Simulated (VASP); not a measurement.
Wanted: the native input for a VASP 6.6.1 run.

* Task: single point
* Functional: PBEsol
* Potentials or basis: VASP PAW PBE potentials, release 64 (Mg, Se)
* Cutoff: 600 eV
* k mesh: 6 × 6 × 6
* Occupations: gaussian, width 0.01 eV
* Spin: no spin polarisation
* Dipole correction: no
* Further INCAR settings: ALGO = Normal; EDIFF = 1e-06; NBANDS = 11

The structure of MgSe lies in POSCAR:

```
MgSe
1.0
    0.0144264003      2.9838713806      2.9464692140
    2.9838713806      0.0144264003      2.9464692140
    2.9982977809      2.9982977809      0.0000000000
Mg Se
1 1
Direct
    0.0009884630      0.0009884630     -0.0009884630
    0.2490115370      0.2490115370      0.2509884630
```

One way to write it, as run:

INCAR

```
SYSTEM = MgSe
PREC = Accurate
ENCUT = 600
EDIFF = 1E-6
ISMEAR = 0
SIGMA = 0.01
LREAL = .FALSE.
LASPH = .TRUE.
NELM = 120
ALGO = Normal
ISIF = 2
LWAVE = .FALSE.
LCHARG = .FALSE.
GGA = PS
NBANDS = 11
GGA_COMPAT = .FALSE.
```

KPOINTS

```
Automatic mesh
0
G
  6 6 6
  0 0 0
```

Potentials or basis: VASP PAW PBE potentials, release 64 (Mg, Se).

Command:

```sh
$ cat potpaw_PBE.64/Mg/POTCAR potpaw_PBE.64/Se/POTCAR > POTCAR
$ mpirun -np 1 vasp_std > vasp.out
```

Results of the run:

```json
{"Pressure": "-0.1 GPa", "Band gap on the k mesh": "2.49 eV"}
```

Caveat: the PAW data sets were made with another functional, which shifts forces and pressure a little.

Run time: 51 s on 1 thread of AMD EPYC 7R43 64-Core Processor (Zen 3), with other jobs on the host, peak memory 0.18 GiB.
